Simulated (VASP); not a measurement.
MnS (Rambergite): single point with PBE+U

Crystal: MnS (Rambergite).

```
Mn S
1.0
     3.97600    0.00000    0.00000
    -1.98800    3.44332    0.00000
     0.00000    0.00000    6.43200
Mn S
2 2
Direct
  0.33333 0.66667 0.00000
  0.66667 0.33333 0.50000
  0.33333 0.66667 0.38500
  0.66667 0.33333 0.88500
```

- Program: VASP 6.6.1
- Task: single point
- Functional: PBE
- Potentials or basis: VASP PAW PBE potentials, release 64 (Mn_pv, S)
- Cutoff: 520 eV
- k mesh: 8 × 8 × 5
- Occupations: fermi-dirac, width 0.05 eV
- Spin: no spin polarisation
- Hubbard terms: Mn d U = 4.0 eV

- Pressure: -13.0 GPa
- Largest force: 0.201 eV/Å
- Band gap on the k mesh: zero (band 19 reaches 5.51 eV, above the bottom of band 20 at 3.80 eV)

Forces on the atoms (eV/Å):
```
Mn   0.000  0.000 -0.201
Mn   0.000  0.000 -0.201
S    0.000  0.000  0.201
S    0.000  0.000  0.201
```

Stress tensor (GPa, compression positive):
```
-14.15   0.00   0.00
  0.00 -14.15   0.00
  0.00   0.00 -10.60
```

Levels at points of the mesh, in eV from the Fermi level:
| k point | band 17 | band 18 | band 19 | band 20 | band 21 | band 22 |
| --- | --- | --- | --- | --- | --- | --- |
| (0.00, 0.00, 0.00) | -1.91 | -1.91 | 0.78 | 1.30 | 1.30 | 1.73 |
| (0.50, 0.00, 0.00) | -1.74 | -1.51 | -0.23 | -0.10 | 0.32 | 0.76 |

Eigenvalues of the final occupation matrices:
```csv
site,spin,trace,eigenvalues
site 1 d,1,2.54,0.12 0.32 0.32 0.89 0.89
site 1 d,2,2.54,0.12 0.32 0.32 0.89 0.89
site 2 d,1,2.54,0.12 0.32 0.32 0.89 0.89
site 2 d,2,2.54,0.12 0.32 0.32 0.89 0.89
```

Wall time 93 s on 1 thread of Oxide Virtual Turin-like Processor, on a shared host, peak memory 0.19 GiB.

Caveat: the run has no spin polarisation; U without spin polarisation on a metal has little footing. Spin polarisation is off, so any magnetic state and its effect on volume and gap are missing.
